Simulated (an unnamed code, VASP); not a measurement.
## CaO in VASP and in the unnamed code

INCAR

```
SYSTEM = CaO
PREC = Accurate
ENCUT = 520
EDIFF = 1E-8
ISMEAR = -1
SIGMA = 0.03
LREAL = .False.
LASPH = .True.
NELM = 100
ALGO = Normal
ISIF = 2
LWAVE = .False.
LCHARG = .False.
GGA = RP
LEFG = .True.
NBANDS = 15
```

File KPOINTS:

```
regular mesh
0
Gamma
  9 9 9
  0 0 0
```

File POSCAR:

```
CaO
1.0
   -0.0979600000      2.4000200000      2.4000200000
    2.4000200000     -0.0979600000      2.4000200000
    2.4000200000      2.4000200000     -0.0979600000
Ca O
1 1
Direct
    0.0000000000      0.0000000000      0.0000000000
    0.5000000000      0.5000000000      0.5000000000
```

Input for the unnamed code:

```yaml
crystal:
  lattice:
    - [-0.09796, 2.40002, 2.40002]
    - [2.40002, -0.09796, 2.40002]
    - [2.40002, 2.40002, -0.09796]
  atoms:
    - { symbol: Ca, position: [0.0, 0.0, 0.0] }
    - { symbol: O, position: [0.5, 0.5, 0.5] }
kpoints:
  mp_grid: { grid: [9, 9, 9] }
scf:
  occupations: { method: fermi_dirac, width: 0.03 }
hamiltonian:
  xc: rpbe
  pseudopotentials: { kind: paw }
output:
  forces: true
  stress: true
  eigenvalues: true
  efg: { contact_densities: true }
  write_density: true
  write_potential: true
  elf: true
  volumetric_format: npy
```

Alike in both runs: task electric field gradients; functional RPBE; k mesh 9 × 9 × 9; occupations fermi-dirac, width 0.03 eV; no spin polarisation.

```csv
,VASP,unnamed code
version,VASP 6.6.1,unnamed code
potentials or method,"VASP PAW PBE potentials, release 64 (Ca_sv, O)","PAW with the unnamed code's default frozen-core files, scalar-relativistic"
plane-wave cutoff (eV),520,420
valence electrons in the cell,16,16
```

VASP gave:

* gap on the k mesh at the Fermi level (eV): 3.65
* pressure (GPa): 0.0
* traceless stress, the component that is largest in VASP (GPa): 2.64

Q: Which values does the unnamed code return?

A: gap on the k mesh at the Fermi level (eV): 3.67; pressure (GPa): -0.5; traceless stress, the component that is largest in VASP (GPa): 2.66.

VASP's potentials were made for PBE, not for RPBE. The functional is the same, so the differences come from potentials, cutoffs and numerics.

Time and hardware:

|  | VASP | unnamed code |
| --- | --- | --- |
| wall time | not given | 3.5 s |
| run on | 1 core | 1 thread |
| processor | Intel Xeon Platinum 8259CL (Skylake/Cascade Lake) | Arm Neoverse V1 |
| launch command | `mpirun -np 1 vasp_std > vasp.out` | `dft run input.yaml --threads 1 --pin off --max-ram 2048MiB --backend cpu --events-out ev --progress --plain --runs-dir out` |

Each run was timed once on a shared host, so it is rough. A run may also have computed things that aren't shown. The unnamed code was a development build. These times show the scale of the cost.
